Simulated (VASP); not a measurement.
# FePt3 (P-6m2) in VASP: single point with PBE

Aim: the single point of FePt3 with PBE.

Everything below comes from runs of VASP 6.6.1. Logs are shortened: lines on timing, memory, paths and dates and some standing lists are left out, and cuts for length are marked.

**1. The cell of the first run**

It takes space group P-6m2 (No. 187, hexagonal). Conventional cell: a = 2.749 Å, b = 2.749 Å, c = 9.141 Å, α = 90.00°, β = 90.00°, γ = 120.00°. Fe (site symmetry -6m2) has 6 Pt at 2.64 Å and 6 Fe at 2.75 Å within 3.5 Å. Within 3.6 Å of Pt (site symmetry -6m2) lie 12 Pt at 2.75 to 2.93 Å. Within 3.5 Å of Pt (site symmetry 3m) lie 3 Fe at 2.64 Å and 9 Pt at 2.75 to 2.93 Å.

**2. Single point, PBE, collinear spin**

Input file INCAR:

```
  PREC = Accurate
  ENCUT = 520
  EDIFF = 1E-6
  ISMEAR = 0
  SIGMA = 0.1
  LREAL = F
  LASPH = T
  NELM = 150
  ALGO = Normal
  ISIF = 2
  LWAVE = F
  LCHARG = F
  ISPIN = 2
  MAGMOM = 3.31 0.11 0.32 0.32
  LORBIT = 11
  LMAXMIX = 4
  GGA = PE
  NBANDS = 31
```

Input file KPOINTS:

```
regular mesh
0
Gamma
  18 18 6
```

Input file POSCAR:

```
FePt3
1.0
    2.7491680420      0.0000000000      0.0000000000
   -1.3745840210      2.3808493636      0.0000000000
    0.0000000000      0.0000000000      9.1406176000
Fe Pt
1 3
Direct
    0.6666666667      0.3333333333      0.5000000000
    0.6666666667      0.3333333333      0.0000000000
    0.3333333333      0.6666666667      0.7310830000
    0.3333333333      0.6666666667      0.2689170000
```

Potentials or basis: VASP PAW PBE potentials, release 64 (Fe, Pt).

The run is started by

```
> cat potpaw_PBE.64/Fe/POTCAR potpaw_PBE.64/Pt/POTCAR > POTCAR
> mpirun -np 1 vasp_std > vasp.out
```

OUTCAR:

```text
PREC = Accurate
   ENCUT = 520
   EDIFF = 1E-6
   ISMEAR = 0
   LREAL = F
   LASPH = T
   NELM = 150
   ISIF = 2
   ISPIN = 2
   LORBIT = 11
   GGA = PE

 ion  position               nearest neighbor table
   1  0.667  0.333  0.500-   3 2.64   4 2.64   3 2.64   4 2.64   3 2.64   4 2.64
   2  0.667  0.333  0.000-   3 2.93   4 2.93   3 2.93   4 2.93   3 2.93   4 2.93
   3  0.333  0.667  0.731-   1 2.64   1 2.64   1 2.64   2 2.93   2 2.93   2 2.93
   4  0.333  0.667  0.269-   1 2.64   1 2.64   1 2.64   2 2.93   2 2.93   2 2.93

  LATTYP: Found a hexagonal cell.
 ALAT       =     2.7491680420
 C/A-ratio  =     3.3248668180

  Lattice vectors:

 A1 = (   2.7491680420,   0.0000000000,   0.0000000000)
 A2 = (  -1.3745840210,   2.3808493636,   0.0000000000)
 A3 = (   0.0000000000,   0.0000000000,   9.1406176000)

Analysis of symmetry for initial positions (statically):
=====================================================================
 Subroutine PRICEL returns:
 Original cell was already a primitive cell.

 Routine SETGRP: Setting up the symmetry group for a
 hexagonal supercell.

 Subroutine GETGRP returns: Found 12 space group operations
 (whereof 12 operations were pure point group operations)
 out of a pool of 24 trial point group operations.

The static configuration has the point symmetry D_3h.

Analysis of symmetry for dynamics (positions and initial velocities):
=====================================================================
 Subroutine PRICEL returns:
 Original cell was already a primitive cell.

 Routine SETGRP: Setting up the symmetry group for a
 hexagonal supercell.

 Subroutine GETGRP returns: Found 12 space group operations
 (whereof 12 operations were pure point group operations)
 out of a pool of 24 trial point group operations.

The dynamic configuration has the point symmetry D_3h.

Analysis of structural, dynamic, and magnetic symmetry:
=====================================================================
 Subroutine PRICEL returns:
 Original cell was already a primitive cell.

 Routine SETGRP: Setting up the symmetry group for a
 hexagonal supercell.

 Subroutine GETGRP returns: Found 12 space group operations
 (whereof 12 operations were pure point group operations)
 out of a pool of 24 trial point group operations.

The overall configuration has the point symmetry D_3h.

 Subroutine INISYM returns: Found 12 space group operations
 (whereof 12 operations are pure point group operations),
 and found     1 'primitive' translations

----------------------------------------------------------------------------------------

                                     Primitive cell

  volume of cell :      59.8286

  direct lattice vectors                    reciprocal lattice vectors
     2.749168042  0.000000000  0.000000000     0.363746408  0.210009087  0.000000000
    -1.374584021  2.380849364  0.000000000     0.000000000  0.420018173  0.000000000
     0.000000000  0.000000000  9.140617600     0.000000000  0.000000000  0.109401798

  length of vectors
     2.749168042  2.749168042  9.140617600     0.420018173  0.420018173  0.109401798

  position of ions in fractional coordinates (direct lattice)
     0.666666667  0.333333333  0.500000000
     0.666666667  0.333333333  0.000000000
     0.333333333  0.666666667  0.731083000
     0.333333333  0.666666667  0.268917000

  ion indices of the primitive-cell ions
   primitive index   ion index
                 1           1
                 2           2
                 3           3
                 4           4

----------------------------------------------------------------------------------------

 KPOINTS: regular mesh

Automatic generation of k-mesh.
 Grid dimensions read from file:
 generate k-points for:   18   18    6

 Generating k-lattice:

  Cartesian coordinates                     Fractional coordinates (reciprocal lattice)
     0.020208134  0.011667171  0.000000000     0.055555556 -0.000000000  0.000000000
     0.000000000  0.023334343  0.000000000     0.000000000  0.055555556  0.000000000
     0.000000000  0.000000000  0.018233633     0.000000000  0.000000000  0.166666667

  Length of vectors
     0.023334343  0.023334343  0.018233633

  Shift w.r.t. Gamma in fractional coordinates (k-lattice)
     0.000000000  0.000000000  0.000000000

 Subroutine IBZKPT returns following result:
 ===========================================

 Found    148 irreducible k-points:

 Following reciprocal coordinates:
            Coordinates               Weight
  0.000000  0.000000  0.000000      1.000000
  0.055556 -0.000000  0.000000      6.000000
  0.111111 -0.000000  0.000000      6.000000
  0.166667  0.000000  0.000000      6.000000
  0.222222 -0.000000  0.000000      6.000000
  0.277778 -0.000000  0.000000      6.000000
[... 16 lines left out ...]
  0.333333  0.111111  0.000000     12.000000
  0.388889  0.111111  0.000000     12.000000
 [... further k-points ...]
   k-points           NKPTS =    148   k-points in BZ     NKDIM =    148   number of bands    NBANDS=     31
   number of dos      NEDOS =    301   number of ions     NIONS =      4
   total plane-waves  NPLWV =  28000
   dimension x,y,z NGX =    20 NGY =   20 NGZ =   70
   dimension x,y,z NGXF=    40 NGYF=   40 NGZF=  140
   ions per type =               1   3
   NGX,Y,Z   is equivalent  to a cutoff of  12.09, 12.09, 12.73 a.u.
   NGXF,Y,Z  is equivalent  to a cutoff of  24.19, 24.19, 25.46 a.u.
 SYSTEM =  unknown system
   PREC   = accura    normal or accurate (medium, high low for compatibility)
   ISTART =      0    job   : 0-new  1-cont  2-samecut
   ICHARG =      2    charge: 1-file 2-atom 10-const
   ISPIN  =      2    spin polarized calculation?
   LNONCOLLINEAR =      F non collinear calculations
   LSORBIT =      F    spin-orbit coupling
   LASPH  =      T    aspherical Exc in radial PAW
   ENCUT  =  520.0 eV  38.22 Ry    6.18 a.u.   5.11  5.11 17.00*2*pi/ulx,y,z
   NELM   =    150;   NELMIN=  2; NELMDL= -5     # of ELM steps
   EDIFF  = 0.1E-05   stopping-criterion for ELM
   LREAL  =      F    real-space projection
   EDIFFG = 0.1E-04   stopping-criterion for IOM
   NSW    =      0    number of steps for IOM
   IBRION =     -1    ionic relax: 0-MD 1-quasi-New 2-CG
   NFREE  =      0    steps in history (QN), initial steepest desc. (CG)
   ISIF   =      2    stress and relaxation
   ISYM   =      2    0-nonsym 1-usesym 2-fastsym
   POTIM  = 0.5000    time-step for ionic-motion
   TEBEG  =    0.0;   TEEND  =   0.0 temperature during run
   PSTRESS=    0.0 pullay stress
   NELECT =      38.0000    total number of electrons
   NUPDOWN=      -1.0000    fix difference up-down
   EMIN   =  10.00;   EMAX   =-10.00  energy-range for DOS
   EFERMI =   0.00;   METHOD = LEGACY
   ISMEAR =     0;   SIGMA  =   0.10  broadening in eV -4-tet -1-fermi 0-gaus
   EFERMI_NEDOS =   21; number of points for ismear=-14 and -15
   IALGO  =     38    algorithm
   IMIX   =      4    mixing-type and parameters
     AMIX     =   0.40;   BMIX     =  1.00
     AMIX_MAG =   1.60;   BMIX_MAG =  1.00
  volume/ion in A,a.u.               =      14.96       100.94
  Fermi-wavevector in a.u.,A,eV,Ry     =   1.407234  2.659287 26.943736  1.980309
  Thomas-Fermi vector in A             =   2.529514
   LORBIT       =     11    0 simple, 1 ext, 2 COOP (PROOUT), +10 PAW based schemes
   GGA     = PE    functional components
   LHFCALC =     F    Hartree Fock is set to
   AEXX    =    0.0000 exact exchange contribution
   IVDW    =     0    specifies the selected vdW correction
   LEPSILON=     F    determine dielectric tensor
   LRPA    =     F    only Hartree local field effects (RPA)
 spin polarized calculation
 Gauss-broadening in eV      SIGMA  =   0.10
  energy-cutoff  :      520.00
  volume of cell :       59.83
 maximum number of plane-waves:      1635
   NGX = 11   NGY = 11   NGZ = 33

 number of electron      38.0000000 magnetization       3.6666069

 Free energy of the ion-electron system (eV)
  ---------------------------------------------------
  ext. energy  EPLUGINS =         0.00000000
  ---------------------------------------------------
  free energy    TOTEN  =       -27.00157629 eV

  energy without entropy =      -26.98133092  energy(sigma->0) =      -26.99145360

 E-fermi :   9.4168     XC(G=0): -13.0653

 val. band max:        9.4153634526   @ k =   0.1111  -0.0000   0.5000
 cond. band min:       9.4180803015   @ k =   0.3333   0.2778   0.3333
 fundamental gap:      0.0027168490
 Fermi energy:         9.4167931014

 spin component 1

 k-point     1 :       0.0000    0.0000    0.0000
  band No.  band energies     occupation
      1      -0.1661      1.00000
      2       1.2278      1.00000
      3       1.8681      1.00000
      4       3.2139      1.00000
      5       5.3692      1.00000
      6       5.4280      1.00000
[... 805 lines left out ...]
     30      21.1678      0.00000
     31      22.8070      0.00000

 [... further k-points ...]

 spin component 2

 k-point     1 :       0.0000    0.0000    0.0000
  band No.  band energies     occupation
      1      -0.0948      1.00000
      2       1.2888      1.00000
      3       1.9394      1.00000
      4       3.5825      1.00000
      5       5.5160      1.00000
      6       5.5713      1.00000
[... 805 lines left out ...]
     30      21.5114      0.00000
     31      22.9639      0.00000

 [... further k-points ...]

------------------------ aborting loop because EDIFF is reached ----------------------------------------

  FORCE on cell =-STRESS in cart. coord.  units (eV):
  Direction    XX          YY          ZZ          XY          YZ          ZX
  --------------------------------------------------------------------------------------
  -------------------------------------------------------------------------------------
  Total       -0.1709190     -0.1709190     -0.1705559      0.0000000     -0.0000000      0.0000000
  in kB       -4.5771179     -4.5771179     -4.5673946      0.0000000     -0.0000000      0.0000000
  external PRESSURE =      -4.5738768 kB  Pullay stress =       0.0000000 kB

 VOLUME and BASIS-vectors are now :
 -----------------------------------------------------------------------------
  energy-cutoff  :      520.00
  volume of cell :       59.83
      direct lattice vectors                 reciprocal lattice vectors
     2.749168042  0.000000000  0.000000000     0.363746408  0.210009087  0.000000000
    -1.374584021  2.380849364  0.000000000     0.000000000  0.420018173  0.000000000
     0.000000000  0.000000000  9.140617600     0.000000000  0.000000000  0.109401798

 POSITION                                       TOTAL-FORCE (eV/Angst)
 -----------------------------------------------------------------------------------
      1.37458      0.79362      4.57031        -0.000000      0.000000     -0.000000
      1.37458      0.79362      0.00000         0.000000      0.000000     -0.000000
     -0.00000      1.58723      6.68255         0.000000      0.000000      0.002407
     -0.00000      1.58723      2.45807         0.000000     -0.000000     -0.002407
 -----------------------------------------------------------------------------------
    total drift:                               -0.000001      0.000000     -0.000000

  FREE ENERGIE OF THE ION-ELECTRON SYSTEM (eV)
  ---------------------------------------------------
  free  energy   TOTEN  =       -27.0015762917 eV

  energy  without entropy=      -26.9813309159  energy(sigma->0) =      -26.99145360

 total charge

# of ion       s       p       d       tot
------------------------------------------
    1        0.409   0.442   6.123   6.974
    2        0.626   0.535   8.040   9.202
    3        0.666   0.597   8.037   9.299
    4        0.666   0.597   8.037   9.299
--------------------------------------------------
tot          2.366   2.171  30.236  34.774

 magnetization (x)

# of ion       s       p       d       tot
------------------------------------------
    1        0.004  -0.007   2.983   2.981
    2       -0.011  -0.005   0.110   0.094
    3       -0.011  -0.015   0.308   0.282
    4       -0.011  -0.015   0.308   0.282
--------------------------------------------------
tot         -0.029  -0.042   3.709   3.637
```

Wall time 16 min (1 thread of Oxide Virtual Turin-like, shared host); peak memory 0.46 GiB.

Results:

- Free energy: -27.0016 eV
- Pressure: -0.5 GPa
- Net moment: 3.67 μB per cell
- Site moments: Fe +2.98; Pt +0.09, +0.28 (each value once) μB
- Valence electrons inside the program's atomic spheres: Fe 6.97; Pt 9.20, 9.30 (each value once)

Forces in eV/Å, atoms in the order of the input:
```
Fe   0.000  0.000  0.000
Pt   0.000  0.000  0.000
Pt   0.000  0.000  0.002
Pt   0.000  0.000 -0.002
```

Levels at points of the mesh, in eV from the Fermi level:
Spin up:
| k point | band 17 | band 18 | band 19 | band 20 | band 21 | band 22 | band 23 | band 24 | band 25 | band 26 |
| --- | --- | --- | --- | --- | --- | --- | --- | --- | --- | --- |
| (0.00, 0.00, 0.00) | -2.30 | -1.15 | -1.15 | -0.95 | -0.95 | -0.44 | -0.44 | -0.39 | 5.12 | 12.27 |
| (0.50, 0.00, 0.00) | -0.33 | 0.20 | 0.22 | 0.52 | 1.16 | 1.46 | 1.93 | 3.45 | 6.16 | 6.53 |
| (0.00, 0.00, 0.50) | -2.18 | -2.10 | -1.38 | -1.38 | -0.83 | -0.83 | -0.41 | -0.41 | 7.46 | 8.54 |
| (0.50, 0.00, 0.50) | -0.72 | 0.21 | 0.22 | 0.52 | 0.62 | 1.28 | 2.85 | 3.12 | 6.49 | 6.93 |
Spin down:
```tsv
k point	band 12	band 13	band 14	band 15	band 16	band 17	band 18	band 19	band 20	band 21
(0.00, 0.00, 0.00)	-3.12	-1.53	-1.53	-1.32	-1.32	-0.73	-0.40	-0.40	-0.32	0.50
(0.50, 0.00, 0.00)	-1.06	-0.97	-0.23	0.12	0.40	0.42	0.61	1.46	1.80	1.89
(0.00, 0.00, 0.50)	-2.58	-2.01	-1.59	-1.59	-1.16	-1.16	-0.55	-0.55	-0.53	0.55
(0.50, 0.00, 0.50)	-0.80	-0.68	-0.22	0.37	0.39	0.43	0.61	1.34	1.45	1.81
```

Caveat: spin-orbit coupling is left out, which moves the levels of the heavy elements.
